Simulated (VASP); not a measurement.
A run of VASP 6.6.1 is set up as follows.

INCAR

```
ALGO = Normal
EDIFF = 1E-6
ENCUT = 500
GGA = CA
GGA_COMPAT = F
ISIF = 2
ISMEAR = 0
LASPH = T
LCHARG = T
LELF = T
LREAL = F
LVHAR = T
LWAVE = F
NBANDS = 11
NELM = 120
PREC = Accurate
SIGMA = 0.02
```

Contents of KPOINTS:

```
k-points
0
Gamma
  12 12 12
```

Contents of POSCAR:

```
Si
1.0
    0.0000000000      2.6458465781      2.6458465781
    2.6458465781      0.0000000000      2.6458465781
    2.6458465781      2.6458465781      0.0000000000
Si
2
Direct
    0.7500000000      0.7500000000      0.7500000000
    0.5000000000      0.5000000000      0.5000000000
```

Potentials or basis: VASP PAW LDA potentials, release 64 (Si).

Launch:

```bash
$ cat potpaw_LDA.64/Si/POTCAR > POTCAR
$ mpirun -np 1 vasp_std > vasp.out
```

(1) Estimate the band gap on the k mesh.

(2) Predict the pressure.

Results:

(1) 0.33 eV (least direct gap 2.55 eV).

(2) 6.9 GPa.

Caveat: the cell stands under pressure.

The LDA single point behind this (2 atoms in its input) needed 15 s of wall time on one MPI rank of Intel Xeon 8481C. The host was shared, so the time is rough.
